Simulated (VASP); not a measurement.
Runs of VASP 6.6.1 on Be. The structure is that of space group P6_3/mmc (No. 194), or close to it. The cells are those of the table. 

```csv
task,cell,cutoff (eV),gap on the mesh (eV),pressure (GPa)
relaxation of cell and atoms,"relaxed to 15 GPa from a = 2.226, b = 2.226, c = 3.516 Å, angles 90.0, 90.0, 120.0°, 2 atoms",600,none,15.0
single point,"a = 2.240, b = 2.240, c = 3.535 Å, angles 90.0, 90.0, 120.0°, 2 atoms",520,none,3.0
relaxation of cell and atoms,"relaxed to 5 GPa from a = 2.256, b = 2.256, c = 3.556 Å, angles 90.0, 90.0, 120.0°, 2 atoms",600,none,5.0
single point,"a = 2.177, b = 2.177, c = 3.448 Å, angles 90.0, 90.0, 120.0°, 2 atoms",520,none,(a)
relaxation of shape and atoms at fixed volume,"relaxed from a = 2.271, b = 2.271, c = 3.580 Å, angles 90.0, 90.0, 120.0°, 2 atoms",600,none,-2.0
single point,"a = 2.272, b = 2.272, c = 3.578 Å, angles 90.0, 90.0, 120.0°, 2 atoms",520,none,-2.0
single point,"a = 2.226, b = 2.226, c = 3.516 Å, angles 90.0, 90.0, 120.0°, 2 atoms",520,none,5.4
relaxation of shape and atoms at fixed volume,"relaxed from a = 2.241, b = 2.241, c = 3.533 Å, angles 90.0, 90.0, 120.0°, 2 atoms",600,none,3.0
```

Alike in all rows: level PBEsol; potentials or basis VASP PAW PBE potentials, release 64 (Be); no spin polarisation; k mesh 21 × 21 × 12; smearing fermi-dirac 0.15 eV.

Question: Estimate the missing entries.

Answer: (a) 15.5.

Caveats: the PAW data sets were made with another functional, which shifts forces and pressure a little; the cell is relaxed towards a set pressure, so the run minimises the enthalpy, not the energy (at least some runs); the cell stands under pressure (at least some runs).

A gap of «none» marks levels without a gap at the run's occupations.

Wall times with 2 atoms in the input: PBEsol single point (4 runs), 12 to 18 s each; PBEsol cell relaxation (4 runs), 16 to 34 s each. They ran on one MPI rank of AMD EPYC 9R45 (Zen 5). Launch command: `mpirun -np 1 vasp_std > vasp.out`. Each time covers all that its run computed. The hosts were shared with other jobs.
